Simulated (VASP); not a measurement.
Write the native input for VASP 6.6.1 that does the following.

```
Task                   : single point
Functional             : PBE
Potentials or basis    : VASP PAW PBE potentials, release 64 (Na_pv, Ge_d, B, H)
Cutoff                 : 500 eV
k mesh                 : 3 × 3 × 3
Occupations            : gaussian, width 0.15 eV
Spin                   : no spin polarisation
Dipole correction      : no
Further INCAR settings : ALGO = Normal; EDIFF = 1e-06; NBANDS = 29
```

The structure of Na3GeBH2 lies in POSCAR:

```
Na3GeBH2
1.0
    6.5171751197     -0.0000000033      0.0000000000
   -3.2585875570      5.6440392163      0.0000000000
    0.0000000000      0.0000000000      4.4696251192
Na Ge B H
3 1 1 2
Direct
    0.5146267517      0.4853732483      0.5000000000
    0.5146267517      1.0292535034      0.5000000000
   -0.0292535034      0.4853732483      0.5000000000
    0.3333333333      0.6666666667      0.0000000000
    0.0000000000      0.0000000000      0.0000000000
    0.3333333333      0.6666666667      0.3935789466
    0.3333333333      0.6666666667      0.6064210534
```

The cell was generated, and may not be a known phase.

The input as run:

INCAR

```
PREC     = Accurate       # precision mode
ENCUT    = 500            # plane-wave cutoff, eV
EDIFF    = 1E-6           # SCF threshold, eV
ISMEAR   = 0              # smearing method
SIGMA    = 0.15           # smearing width, eV
LREAL    = F              # projectors in reciprocal space
LASPH    = T              # aspherical terms in the spheres
NELM     = 120            # most SCF steps
ALGO     = Normal         # electronic algorithm
ISIF     = 2              # what is computed and relaxed
LWAVE    = F              # write WAVECAR
LCHARG   = F              # write CHGCAR
GGA      = PE             # functional
NBANDS   = 29             # bands
GGA_COMPAT= F
```

KPOINTS

```
Automatic mesh
0
Gamma
  3 3 3
```

Potentials or basis: VASP PAW PBE potentials, release 64 (Na_pv, Ge_d, B, H).

The run is started by

```sh
$ cat potpaw_PBE.64/Na_pv/POTCAR potpaw_PBE.64/Ge_d/POTCAR potpaw_PBE.64/B/POTCAR potpaw_PBE.64/H/POTCAR > POTCAR
$ mpirun -np 1 vasp_std > vasp.out
```

Results of the run:

```
Pressure               : 0.4 GPa
Largest force          : 0.057 eV/Å
Band gap on the k mesh : zero (bands 20 and 21 overlap by 0.46 eV)
```

Caveat: the k points lie up to 0.47 Å⁻¹ apart.

Run time: 29 s on 1 thread of Intel Xeon 8481C, on a shared host, peak memory 0.27 GiB.
